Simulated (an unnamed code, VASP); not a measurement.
Two plane-wave programs on SnO2

```
Sn O
1.0
     4.75287    0.00000    0.00000
     0.00000    4.75288    0.00000
     0.00000    0.00000    3.34079
Sn O
2 4
Direct
  0.50000 0.50000 0.50000
  0.00000 0.00000 0.00000
  0.31390 0.31395 0.00000
  0.81390 0.18605 0.50000
  0.18610 0.81395 0.50000
  0.68610 0.68605 0.00000
```

Alike in both runs: task single point; functional PBE; k mesh 6 × 6 × 8; occupations gaussian, width 0.05 eV; no spin polarisation.

|  | VASP | unnamed code |
| --- | --- | --- |
| version | VASP 6.6.1 | unnamed code |
| potentials or method | VASP PAW PBE potentials, release 64 (Sn_d, O) | scalar-relativistic, plane waves, PAW |
| plane-wave cutoff (eV) | 520 | 520 |
| valence electrons in the cell | 52 | 52 |

|  | VASP | unnamed code | unnamed code less VASP |
| --- | --- | --- | --- |
| gap on the k mesh at the Fermi level (eV) | 0.59 | 0.60 | +0.013 |
| least direct gap on the mesh (eV) | 0.59 | 0.60 | +0.013 |
| pressure (GPa) | 0.4 | -0.2 | -0.61 |
| traceless stress, the component that is largest in VASP (GPa) | -4.70 | -4.98 | -0.278 |
| rms of the force components (eV/Å) | 0.465 | 0.455 | -0.0101 |

Atom by atom the forces differ by 0.010 eV/Å (rms over components).

Run times:

|  | VASP | unnamed code |
| --- | --- | --- |
| wall time | not given | 3 s |
| run on | 1 core | 2 threads |
| processor | Intel Xeon Platinum 8259CL (Skylake/Cascade Lake) | AMD EPYC 9R45 (Zen 5) |
| launch command | `mpirun -np 1 vasp_std > vasp.out` | `dft run input.yaml --threads 2 --pin off --max-ram 4096MiB --backend cpu --events-out ev --progress --plain --runs-dir out` |

Each run was timed once on a shared host, so it is rough. A run may also have computed things that aren't shown. The unnamed code was a development build.
